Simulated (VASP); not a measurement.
# Si3N4 (Fd-3m) in VASP: a series of runs

The runs below take Si3N4 through single point, relaxation of cell and atoms, with PBE.

Program: VASP 6.6.1. These are calculated values, not measurements. Logs are shortened: lines on timing, memory, paths and dates and some standing lists are left out, and cuts for length are marked.

## Step 1: The cell of the first run

It takes space group Fd-3m (No. 227, cubic). The conventional cell has a = 8.016 Å, b = 8.016 Å, c = 8.016 Å, α = 90.00°, β = 90.00°, γ = 90.00°. Si (site symmetry -3m) has 6 N at 1.94 Å within 2.6 Å. Si (site symmetry -43m) has 4 N at 1.85 Å within 2.5 Å. Within 2.5 Å of N (site symmetry 3m) lie 4 Si at 1.85 to 1.94 Å.

## Step 2: Single point, PBE (9.20 Å³/atom)

Input file INCAR:

```
SYSTEM = Si3N4
ALGO = Normal
EDIFF = 1E-6
ENCUT = 600
GGA = PE
GGA_COMPAT = .FALSE.
ISIF = 2
ISMEAR = 0
LASPH = .TRUE.
LCHARG = .FALSE.
LREAL = .FALSE.
LWAVE = .FALSE.
NBANDS = 45
NELM = 120
PREC = Accurate
SIGMA = 0.02
```

Input file KPOINTS:

```
k-points
0
G
  8 8 8
  0 0 0
```

Input file POSCAR:

```
Si3N4
1.0
    0.0000000000      4.0081193893      4.0081193893
    4.0081193893      0.0000000000      4.0081193893
    4.0081193893      4.0081193893      0.0000000000
Si N
6 8
Direct
    0.1250000000      0.1250000000      0.6250000000
    0.1250000000      0.6250000000      0.1250000000
    0.6250000000      0.1250000000      0.1250000000
    0.1250000000      0.1250000000      0.1250000000
    0.7500000000      0.7500000000      0.7500000000
    0.5000000000      0.5000000000      0.5000000000
    0.3669637000      0.3669637000      0.3669637000
    0.3508910999      0.8830363000      0.8830363000
    0.8830363000      0.8830363000      0.3508910999
    0.8830363000      0.3508910999      0.8830363000
    0.3669637000      0.3669637000      0.8991089001
    0.3669637000      0.8991089001      0.3669637000
    0.8830363000      0.8830363000      0.8830363000
    0.8991089001      0.3669637000      0.3669637000
```

Potentials or basis: VASP PAW PBE potentials, release 64 (Si, N).

On the command line:

```bash
cat potpaw_PBE.64/Si/POTCAR potpaw_PBE.64/N/POTCAR > POTCAR
mpirun -np 1 vasp_std > vasp.out
```

OUTCAR:

```text
SYSTEM = Si3N4
   EDIFF = 1E-6
   ENCUT = 600
   GGA = PE
   ISIF = 2
   ISMEAR = 0
   LASPH = .TRUE.
   LREAL = .FALSE.
   NELM = 120
   PREC = Accurate

 ion  position               nearest neighbor table
   1  0.125  0.125  0.625-   8 1.94  10 1.94  12 1.94  14 1.94  13 1.94   7 1.94   4 2.83   2 2.83
                             3 2.83   4 2.83   2 2.83   3 2.83
   2  0.125  0.625  0.125-   8 1.94   9 1.94  11 1.94  14 1.94  13 1.94   7 1.94   4 2.83   1 2.83
                             1 2.83   3 2.83   4 2.83   3 2.83
   3  0.625  0.125  0.125-   9 1.94  10 1.94  11 1.94  12 1.94   7 1.94  13 1.94   4 2.83   1 2.83
                             2 2.83   1 2.83   2 2.83   4 2.83
   4  0.125  0.125  0.125-   8 1.94   9 1.94  10 1.94  11 1.94  12 1.94  14 1.94   1 2.83   2 2.83
                             3 2.83   1 2.83   2 2.83   3 2.83
   5  0.750  0.750  0.750-  13 1.85   9 1.85  10 1.85   8 1.85
   6  0.500  0.500  0.500-   7 1.85  11 1.85  12 1.85  14 1.85
   7  0.367  0.367  0.367-   6 1.85   2 1.94   3 1.94   1 1.94
   8  0.351  0.883  0.883-   5 1.85   2 1.94   1 1.94   4 1.94
   9  0.883  0.883  0.351-   5 1.85   3 1.94   2 1.94   4 1.94
  10  0.883  0.351  0.883-   5 1.85   3 1.94   1 1.94   4 1.94
  11  0.367  0.367  0.899-   6 1.85   3 1.94   2 1.94   4 1.94
  12  0.367  0.899  0.367-   6 1.85   3 1.94   1 1.94   4 1.94
  13  0.883  0.883  0.883-   5 1.85   2 1.94   3 1.94   1 1.94
  14  0.899  0.367  0.367-   6 1.85   2 1.94   1 1.94   4 1.94

  LATTYP: Found a face centered cubic cell.
 ALAT       =     8.0162387786

  Lattice vectors:

 A1 = (   0.0000000000,   4.0081193893,   4.0081193893)
 A2 = (   4.0081193893,   0.0000000000,   4.0081193893)
 A3 = (   4.0081193893,   4.0081193893,   0.0000000000)

Analysis of symmetry for initial positions (statically):
=====================================================================
 Subroutine PRICEL returns:
 Original cell was already a primitive cell.

 Routine SETGRP: Setting up the symmetry group for a
 face centered cubic supercell.

 Subroutine GETGRP returns: Found 48 space group operations
 (whereof 24 operations were pure point group operations)
 out of a pool of 48 trial point group operations.

The static configuration has the point symmetry T_d .
 The point group associated with its full space group is O_h .

Analysis of symmetry for dynamics (positions and initial velocities):
=====================================================================
 Subroutine PRICEL returns:
 Original cell was already a primitive cell.

 Routine SETGRP: Setting up the symmetry group for a
 face centered cubic supercell.

 Subroutine GETGRP returns: Found 48 space group operations
[... 149 lines left out ...]
  volume/ion in A,a.u.               =       9.20        62.08
  Fermi-wavevector in a.u.,A,eV,Ry     =   1.296734  2.450472 22.878450  1.681519
  Thomas-Fermi vector in A             =   2.428171
   LORBIT       =      0    0 simple, 1 ext, 2 COOP (PROOUT), +10 PAW based schemes
   GGA     = PE    functional components
   LHFCALC =     F    Hartree Fock is set to
   AEXX    =    0.0000 exact exchange contribution
   IVDW    =     0    specifies the selected vdW correction
   LEPSILON=     F    determine dielectric tensor
   LRPA    =     F    only Hartree local field effects (RPA)
 non-spin polarized calculation
 Gauss-broadening in eV      SIGMA  =   0.02
  energy-cutoff  :      600.00
  volume of cell :      128.78
 maximum number of plane-waves:      4336
 NGX is ok and might be reduce to    48

 number of electron      64.0000000 magnetization

 Free energy of the ion-electron system (eV)
  ---------------------------------------------------
  ext. energy  EPLUGINS =         0.00000000
  ---------------------------------------------------
  free energy    TOTEN  =      -111.74491206 eV

  energy without entropy =     -111.74491206  energy(sigma->0) =     -111.74491206

 E-fermi :   8.0801     XC(G=0): -11.8067

 val. band max:        7.9837596942   @ k =  -0.2500   0.2500   0.0000
 cond. band min:      10.9971204215   @ k =   0.0000   0.0000   0.0000
 fundamental gap:      3.0133607273
 Fermi energy:         8.0801235438

 k-point     1 :       0.0000    0.0000    0.0000
  band No.  band energies     occupation
      1      -9.9505      2.00000
      2      -7.0063      2.00000
      3      -6.1362      2.00000
      4      -6.1362      2.00000
      5      -6.1362      2.00000
      6      -5.3091      2.00000
[... 1117 lines left out ...]
     43      17.4073      0.00000
     44      17.5471      0.00000

 [... further k-points ...]

 [bands above 44 left out]

------------------------ aborting loop because EDIFF is reached ----------------------------------------

  FORCE on cell =-STRESS in cart. coord.  units (eV):
  Direction    XX          YY          ZZ          XY          YZ          ZX
  --------------------------------------------------------------------------------------
  -------------------------------------------------------------------------------------
  Total      -17.1153891    -17.1153891    -17.1153891     -0.0000000     -0.0000000      0.0000000
  in kB     -212.9341974   -212.9341974   -212.9341974     -0.0000000     -0.0000000      0.0000000
  external PRESSURE =    -212.9341974 kB  Pullay stress =       0.0000000 kB

 VOLUME and BASIS-vectors are now :
 -----------------------------------------------------------------------------
  energy-cutoff  :      600.00
  volume of cell :      128.78
      direct lattice vectors                 reciprocal lattice vectors
     0.000000000  4.008119389  4.008119389    -0.124746783  0.124746783  0.124746783
     4.008119389  0.000000000  4.008119389     0.124746783 -0.124746783  0.124746783
     4.008119389  4.008119389  0.000000000     0.124746783  0.124746783 -0.124746783

 POSITION                                       TOTAL-FORCE (eV/Angst)
 -----------------------------------------------------------------------------------
      3.00609      3.00609      1.00203        -0.000000     -0.000000     -0.000000
      3.00609      1.00203      3.00609        -0.000000     -0.000000     -0.000000
      1.00203      3.00609      3.00609        -0.000000     -0.000000     -0.000000
      1.00203      1.00203      1.00203        -0.000000     -0.000000     -0.000000
      6.01218      6.01218      6.01218        -0.000000     -0.000000     -0.000000
      4.00812      4.00812      4.00812        -0.000000     -0.000000     -0.000000
      2.94167      2.94167      2.94167         0.002240      0.002240      0.002240
      7.07863      4.94573      4.94573        -0.002240      0.002240      0.002240
      4.94573      4.94573      7.07863         0.002240      0.002240     -0.002240
      4.94573      7.07863      4.94573         0.002240     -0.002240      0.002240
      5.07457      5.07457      2.94167        -0.002240     -0.002240      0.002240
      5.07457      2.94167      5.07457        -0.002240      0.002240     -0.002240
      7.07863      7.07863      7.07863        -0.002240     -0.002240     -0.002240
      2.94167      5.07457      5.07457         0.002240     -0.002240     -0.002240
 -----------------------------------------------------------------------------------
    total drift:                               -0.000000     -0.000000      0.000000

  FREE ENERGIE OF THE ION-ELECTRON SYSTEM (eV)
  ---------------------------------------------------
  free  energy   TOTEN  =      -111.7449120601 eV

  energy  without entropy=     -111.7449120601  energy(sigma->0) =     -111.74491206
```

OSZICAR:

```text
N       E                     dE             d eps       ncg     rms          rms(c)
DAV:   1     0.278481115333E+03    0.27848E+03   -0.34707E+04  2610   0.150E+03
DAV:   2    -0.101821202698E+03   -0.38030E+03   -0.36068E+03  3288   0.304E+02
DAV:   3    -0.123487759618E+03   -0.21667E+02   -0.21466E+02  3324   0.766E+01
DAV:   4    -0.123791944817E+03   -0.30419E+00   -0.30308E+00  3220   0.957E+00
DAV:   5    -0.123798349919E+03   -0.64051E-02   -0.63976E-02  3239   0.124E+00    0.238E+01
DAV:   6    -0.111709699925E+03    0.12089E+02   -0.43237E+01  3138   0.277E+01    0.105E+01
DAV:   7    -0.111760935785E+03   -0.51236E-01   -0.20907E+00  3332   0.695E+00    0.520E+00
DAV:   8    -0.111741721285E+03    0.19214E-01   -0.81895E-02  3162   0.158E+00    0.181E+00
DAV:   9    -0.111743999864E+03   -0.22786E-02   -0.15233E-02  3279   0.712E-01    0.298E-01
DAV:  10    -0.111744774133E+03   -0.77427E-03   -0.19401E-03  3151   0.195E-01    0.138E-01
DAV:  11    -0.111744924601E+03   -0.15047E-03   -0.76233E-04  2975   0.127E-01    0.326E-02
DAV:  12    -0.111744910418E+03    0.14183E-04   -0.44855E-05  3279   0.349E-02    0.134E-02
DAV:  13    -0.111744912319E+03   -0.19008E-05   -0.15255E-05  3042   0.170E-02    0.645E-03
DAV:  14    -0.111744912060E+03    0.25901E-06   -0.15351E-06  1863   0.568E-03
   1 F= -.11174491E+03 E0= -.11174491E+03  d E =-.247274E-13
```

stdout:

```text
POSCAR found type information on POSCAR SiN
 POSCAR found :  2 types and      14 ions
 scaLAPACK will be used
 LDA part: xc-table for (Slater+PW92), standard interpolation
 POSCAR, INCAR and KPOINTS ok, starting setup
 FFT: planning ... GRIDC
 FFT: planning ... GRID_SOFT
 FFT: planning ... GRID
 WAVECAR not read
 entering main loop
```

Wall time 6.8 min (1 thread of Oxide Virtual Turin-like, shared host); peak memory 0.35 GiB.

What came out:

```
Free energy            : -111.7449 eV
Pressure               : -21.3 GPa
Largest force          : 0.004 eV/Å
Band gap on the k mesh : 3.01 eV (least direct gap 3.07 eV)
```

Forces in eV/Å, atoms in the order of the input:
```
Si   0.000  0.000  0.000
Si   0.000  0.000  0.000
Si   0.000  0.000  0.000
Si   0.000  0.000  0.000
Si   0.000  0.000  0.000
Si   0.000  0.000  0.000
N    0.002  0.002  0.002
N   -0.002  0.002  0.002
N    0.002  0.002 -0.002
N    0.002 -0.002  0.002
N   -0.002 -0.002  0.002
N   -0.002  0.002 -0.002
N   -0.002 -0.002 -0.002
N    0.002 -0.002 -0.002
```

Levels at points of the mesh, in eV from the valence-band top:
```
           k point  band 28  band 29  band 30  band 31  band 32  band 33  band 34  band 35  band 36  band 37
(0.00, 0.00, 0.00)    -0.08    -0.08    -0.06    -0.06    -0.06     3.01     3.01     3.01     4.10     4.84
(0.50, 0.00, 0.00)    -0.65    -0.45    -0.45    -0.26    -0.26     4.50     5.46     5.48     5.48     6.17
(0.50, 0.50, 0.00)    -1.54    -0.99    -0.99    -0.32    -0.32     6.10     6.10     6.49     6.49     7.03
```

Caveat: the cell stands under tension. A k mesh can miss the band edges.

## Step 3: Relaxation of cell and atoms, PBE

This run uses another cell than the first one, of 8.43 Å³/atom.

Input file INCAR:

```
  ALGO = Normal
  EDIFF = 1E-7
  EDIFFG = -0.002
  ENCUT = 600
  GGA = PE
  GGA_COMPAT = False
  IBRION = 2
  ISIF = 3
  ISMEAR = 0
  LASPH = True
  LCHARG = False
  LREAL = False
  LWAVE = False
  NELM = 120
  NELMIN = 4
  NSW = 100
  PREC = Accurate
  SIGMA = 0.02
```

Input file KPOINTS:

```
k-points
0
Gamma
  8 8 8
```

Input file POSCAR:

```
Si3N4
1.0
    0.0000000000      3.8937180000      3.8937180000
    3.8937180000      0.0000000000      3.8937180000
    3.8937180000      3.8937180000      0.0000000000
Si N
6 8
Direct
    0.1250000000      0.1250000000      0.6250000000
    0.1250000000      0.6250000000      0.1250000000
    0.6250000000      0.1250000000      0.1250000000
    0.1250000000      0.1250000000      0.1250000000
    0.7500000000      0.7500000000      0.7500000000
    0.5000000000      0.5000000000      0.5000000000
    0.3675630000      0.3675630000      0.3675630000
    0.3526890000      0.8824370000      0.8824370000
    0.8824370000      0.8824370000      0.3526890000
    0.8824370000      0.3526890000      0.8824370000
    0.3675630000      0.3675630000      0.8973110000
    0.3675630000      0.8973110000      0.3675630000
    0.8824370000      0.8824370000      0.8824370000
    0.8973110000      0.3675630000      0.3675630000
```

Potentials or basis: VASP PAW PBE potentials, release 64 (Si, N).

On the command line:

```bash
cat potpaw_PBE.64/Si/POTCAR potpaw_PBE.64/N/POTCAR > POTCAR
mpirun -np 1 vasp_std > vasp.out
```

It took 12 min on 1 thread of Oxide Virtual Turin-like, shared host; peak memory 0.35 GiB.

Results (log left out):

| Property | Result |
| --- | --- |
| Free energy | -112.4971 eV |
| Relaxed volume | 8.43 Å³/atom |
| Relaxed cell | a = 5.506 Å, b = 5.506 Å, c = 5.506 Å, α = 60.00°, β = 60.00°, γ = 60.00° |
| Space group after relaxing (to 0.1 Å) | Fd-3m (No. 227) |
| Energy gained by relaxing | 0.0 meV/atom |
| Ionic steps | 3 |
| Pressure after relaxing | 0.0 GPa |
| Band gap on the k mesh | 3.34 eV (least direct gap 3.38 eV) |

Final structure:
```xyz
14
Lattice="0.0000 3.8932 3.8932 3.8932 0.0000 3.8932 3.8932 3.8932 0.0000" Properties=species:S:1:pos:R:3 pbc="T T T"
Si    2.9199    2.9199    0.9733
Si    2.9199    0.9733    2.9199
Si    0.9733    2.9199    2.9199
Si    0.9733    0.9733    0.9733
Si    5.8398    5.8398    5.8398
Si    3.8932    3.8932    3.8932
N     2.8619    2.8619    2.8619
N     6.8711    4.8085    4.8085
N     4.8085    4.8085    6.8711
N     4.8085    6.8711    4.8085
N     4.9245    4.9245    2.8619
N     4.9245    2.8619    4.9245
N     6.8711    6.8711    6.8711
N     2.8619    4.9245    4.9245
```

Levels at points of the mesh, in eV from the valence-band top:
| k point | band 28 | band 29 | band 30 | band 31 | band 32 | band 33 | band 34 | band 35 | band 36 | band 37 |
| --- | --- | --- | --- | --- | --- | --- | --- | --- | --- | --- |
| (0.00, 0.00, 0.00) | -0.15 | -0.15 | -0.03 | -0.03 | -0.03 | 3.34 | 3.34 | 3.34 | 4.89 | 5.97 |
| (0.50, 0.00, 0.00) | -0.80 | -0.47 | -0.47 | -0.33 | -0.33 | 4.93 | 5.77 | 5.77 | 6.24 | 6.76 |
| (0.50, 0.50, 0.00) | -1.66 | -1.09 | -1.09 | -0.42 | -0.42 | 6.63 | 6.63 | 6.95 | 6.95 | 7.74 |

A k mesh can miss the band edges.
